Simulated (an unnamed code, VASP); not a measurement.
# One calculation of AlFe, two programs

INCAR

```
SYSTEM = AlFe
ALGO = Normal ; EDIFF = 1E-6
ENCUT = 520 ; GGA = PS
ISIF = 2 ; ISMEAR = 0
ISPIN = 2 ; LASPH = .TRUE.
LCHARG = .TRUE. ; LELF = .TRUE.
LMAXMIX = 4 ; LORBIT = 11
LREAL = .FALSE. ; LVHAR = .TRUE.
LWAVE = .FALSE. ; MAGMOM = 0 0.75
NBANDS = 16 ; NELM = 150
PREC = Accurate ; SIGMA = 0.15
```

The input KPOINTS:

```
k-points
0
G
  18 18 18
  0 0 0
```

The input POSCAR:

```
AlFe
1.0
    2.7245873929      0.0000000000      0.0000000000
    0.0000000000      2.7245873929      0.0000000000
    0.0000000000      0.0000000000      3.5983625698
Al Fe
1 1
Direct
    0.0000000000      0.0000000000      0.0000000000
    0.5000000000      0.5000000000      0.5000000000
```

Input for the unnamed code:

```yaml
crystal:
  lattice:
    - [2.7245873929, 0.0, 0.0]
    - [0.0, 2.7245873929, 0.0]
    - [0.0, 0.0, 3.5983625698]
  atoms:
    - { symbol: Al, position: [0.0, 0.0, 0.0] }
    - { symbol: Fe, position: [0.5, 0.5, 0.5], spin: 0.75 }
basis:
  ecutwfc: 520.0
kpoints:
  mp_grid: { grid: [18, 18, 18] }
hamiltonian:
  xc: pbesol
scf:
  occupations: { method: gaussian, width: 0.15 }
output:
  forces: true
  stress: true
  eigenvalues: true
  populations: true
magnetization:
  spin_polarized: true
```

Alike in both runs: task single point; functional PBEsol; k mesh 18 × 18 × 18; occupations gaussian, width 0.15 eV; collinear spin.

```csv
,VASP,unnamed code
version,VASP 6.6.1,unnamed code
potentials or method,"VASP PAW PBE potentials, release 64 (Al, Fe)","scalar-relativistic, plane waves, PAW"
plane-wave cutoff (eV),520,520
valence electrons in the cell,11,19
```

```tsv
	VASP	unnamed code	unnamed code less VASP
gap on the k mesh at the Fermi level (eV)	none	none	-
pressure (GPa)	-13.1	-13.2	-0.13
traceless stress, the component that is largest in VASP (GPa)	-0.96	-0.68	+0.280
net moment per atom (μB)	0.84	0.85	+0.003
size of the moment on the site where the two differ most (μB)	0.04	0.07	+0.026
```

VASP's potentials were made for PBE, not for PBEsol. Site moments also hang on the region over which each program counts them. A gap of «none» marks a metal or a gap that the smearing closes. VASP's potentials hold 11 valence electrons a cell and the unnamed code's 19, so a difference there can come from the potentials and not from the codes.

Run times:

- unnamed code: 36 s of wall time on 1 thread of an Arm Neoverse V2, started by `dft run input.yaml --threads 1 --pin off --max-ram 2048MiB --backend cpu --events-out ev --progress --plain --runs-dir out`.

Each time is that of a single run on a shared host, so it is rough. A run may also have computed things that aren't shown. The unnamed code was a development build.
